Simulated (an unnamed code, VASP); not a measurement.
# One calculation of CuI, two programs

```
CELL_PARAMETERS angstrom
0.00000 3.01204 3.01204
3.01204 0.00000 3.01204
3.01204 3.01204 0.00000
ATOMIC_POSITIONS crystal
Cu 0.25000 0.25000 0.25000
I 0.00000 0.00000 0.00000
```

Alike in both runs: task single point; functional PBE; k mesh 6 × 6 × 6; no spin polarisation.

|  | VASP | unnamed code |
| --- | --- | --- |
| version | VASP 6.6.1 | unnamed code |
| potentials or method | VASP PAW PBE potentials, release 64 (Cu, I) | plane waves, PAW |
| plane-wave cutoff (eV) | 520 | 420 |
| occupations | gaussian, width 0.01 eV | fixed |
| valence electrons in the cell | 18 | 36 |

VASP gave:

```
gap on the k mesh at the Fermi level (eV) : 1.19
pressure (GPa)                            : 1.2
```

Question: Estimate the unnamed code's values.

Answer: gap on the k mesh at the Fermi level (eV): 1.17; pressure (GPa): 1.2.

VASP's potentials hold 18 valence electrons a cell and the unnamed code's 36, so a difference there can come from the potentials and not from the codes.

Spin-orbit coupling is off throughout.

Time and hardware:

|  | VASP | unnamed code |
| --- | --- | --- |
| wall time | not given | 1.7 s |
| run on | 1 core | 4 threads |
| processor | Intel Xeon Platinum 8259CL (Skylake/Cascade Lake) | Arm Neoverse N1 |
| launch command | `mpirun -np 1 vasp_std > vasp.out` | `dft run input.yaml --threads 4 --pin off --max-ram 3686MiB --backend cpu --events-out ev --progress --plain --runs-dir out` |

Each time is that of a single run on a host shared with other jobs, which can slow it. A run may also have computed things that aren't shown. The unnamed code was a development build.
